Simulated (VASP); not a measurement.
A run of VASP 6.6.1:

File INCAR:

```
  ALGO = Normal
  EDIFF = 1E-6
  ENCUT = 500
  GGA = PE
  GGA_COMPAT = F
  ISIF = 2
  ISMEAR = 0
  LASPH = T
  LCHARG = F
  LREAL = F
  LWAVE = F
  NBANDS = 33
  NELM = 120
  PREC = Accurate
  SIGMA = 0.1
```

File KPOINTS:

```
k-points
0
Gamma
  6 6 4
```

The input POSCAR:

```
Si5Mo2
1.0
    4.9740129650      0.0000000000      0.0000000000
   -2.4870064825      4.3076215865      0.0000000000
    0.0000000000      0.0000000000      4.5654943126
Si Mo
5 2
Direct
    0.0000000000      0.0000000000      0.2586771380
    0.0000000000      0.0000000000      0.7413228620
    0.5000000000      0.0000000000      0.0000000000
    0.0000000000      0.5000000000      0.0000000000
    0.5000000000      0.5000000000      0.0000000000
    0.3333333333      0.6666666667      0.5000000000
    0.6666666667      0.3333333333      0.5000000000
```

Potentials or basis: VASP PAW PBE potentials, release 64 (Si, Mo_sv).

Run with:

```bash
$ cat potpaw_PBE.64/Si/POTCAR potpaw_PBE.64/Mo_sv/POTCAR > POTCAR
$ mpirun -np 1 vasp_std > vasp.out
```

Hardware: 1 thread of Intel(R) Xeon(R) Processor (Emerald Rapids), on a shared host.

**Question.** Estimate the wall time of this run.

**Answer.** Run time: 38 s on 1 thread of Intel(R) Xeon(R) Processor (Emerald Rapids) (shared host), peak memory 0.23 GiB. Counts: scf iterations 13, k points 21.
